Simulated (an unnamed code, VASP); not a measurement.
Al2Ru in VASP and in the unnamed code

```xyz
6
Lattice="0.0000 4.1073 4.4509 2.4211 0.0000 4.4509 2.4211 4.1073 0.0000" Properties=species:S:1:pos:R:3 pbc="T T T"
Al    1.2105    0.6485    2.2254
Al    1.2105    3.4588    2.2254
Al    2.4211    1.4051    4.4509
Al    2.4211    6.8094    4.4509
Ru    3.6316    6.1609    6.6763
Ru    2.4211    4.1073    4.4509
```

Change from the starting cell: strain +0.030 along x and y, +0.015 along z, atoms carried along.

Alike in both runs: task single point; functional PBEsol; k mesh 10 × 10 × 10; occupations gaussian, width 0.03 eV; no spin polarisation.

|  | VASP | unnamed code |
| --- | --- | --- |
| version | VASP 6.6.1 | unnamed code |
| potentials or method | VASP PAW PBE potentials, release 64 (Al, Ru_pv) | scalar-relativistic, plane waves, PAW |
| plane-wave cutoff (eV) | 520 | 420 |
| valence electrons in the cell | 40 | 44 |

The unnamed code gave:

| Quantity | Value |
| --- | --- |
| gap on the k mesh at the Fermi level (eV) | 0.13 |
| least direct gap on the mesh (eV) | 1.10 |
| pressure (GPa) | -11.2 |
| traceless stress, the component that is largest in VASP (GPa) | 1.28 |
| rms of the force components (eV/Å) | 0.063 |

Question: Which values does VASP return?

Answer: gap on the k mesh at the Fermi level (eV): 0.13; least direct gap on the mesh (eV): 1.10; pressure (GPa): -11.2; traceless stress, the component that is largest in VASP (GPa): 1.31; rms of the force components (eV/Å): 0.063.

VASP's potentials were made for PBE, not for PBEsol. Atom by atom the forces differ by 0.000 eV/Å (rms over components). VASP's potentials hold 40 valence electrons a cell and the unnamed code's 44, so a difference there can come from the potentials and not from the codes.

Cost of the runs:

|  | VASP | unnamed code |
| --- | --- | --- |
| wall time | not given | 5.9 s |
| run on | 1 core | 2 threads |
| processor | AMD EPYC 9R45 (Zen 5) | Intel Xeon 6975P-C (Granite Rapids) |
| launch command | `mpirun -np 1 vasp_std > vasp.out` | `dft run input.yaml --threads 2 --pin off --max-ram 5120MiB --backend cpu --events-out ev --progress --plain --runs-dir out` |

Each run was timed once on a host shared with other jobs, which can slow it. A run may also have computed things that aren't shown. The unnamed code was a development build. These times show the scale of the cost.
